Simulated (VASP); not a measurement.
Here is a VASP 6.6.1 calculation.

Contents of INCAR:

```
ALGO = Normal ; EDIFF = 1E-6
ENCUT = 400 ; GGA = PE
GGA_COMPAT = F ; ISIF = 2
ISMEAR = 1 ; LASPH = T
LCHARG = F ; LREAL = F
LWAVE = F ; NBANDS = 49
NELM = 120 ; PREC = Accurate
SIGMA = 0.1
```

The input KPOINTS:

```
k-points
0
Gamma
  3 3 2
```

The input POSCAR:

```
TiAl4
1.0
    3.8447514400      3.8447514400      0.0000000000
   -3.8447514400      3.8447514400      0.0000000000
    0.0000000000      0.0000000000      8.6237151200
Ti Al
3 12
Direct
    0.0006384230      0.0005215699      0.0000121858
    0.0006693362     -0.4997156056      0.4999204207
    0.5007184344      0.5003777621     -0.0000804640
    0.0008691339      0.0002104409      0.4999548346
    0.0007213593      0.5005355592      0.0000450799
    0.5006643219      0.0003405065      0.0001178601
    0.5006521241      0.5005730129      0.5000412717
    0.2465777977      0.2546600990      0.2494956593
    0.2465553277      0.7461643612      0.7504055948
    0.7549740457      0.2545167603      0.7503765743
    0.7549650076      0.7462131934      0.2496030890
    0.2465589380      0.2545684637      0.7504248397
    0.2465632488      0.7462277354      0.2495657948
    0.7548664962      0.2545878758      0.2495785546
    0.7549813543      0.7462205685      0.7503603511
```

Potentials or basis: VASP PAW PBE potentials, release 64 (Ti_sv, Al).

Run with:

```console
$ cat potpaw_PBE.64/Ti_sv/POTCAR potpaw_PBE.64/Al/POTCAR > POTCAR
$ mpirun -np 1 vasp_std > vasp.out
```

(1) What does it give for the largest force?

(2) Predict the pressure.

## Answers

(1) 0.006 eV/Å.

(2) -0.4 GPa.

Caveat: the k points lie up to 0.39 Å⁻¹ apart, too coarse for converged energies and pressures of a metal.

Time and hardware: the PBE single point behind this (15 atoms in its input) took 3.5 min of wall time on one MPI rank of Intel Xeon 8481C. The host was shared, so the time is rough.
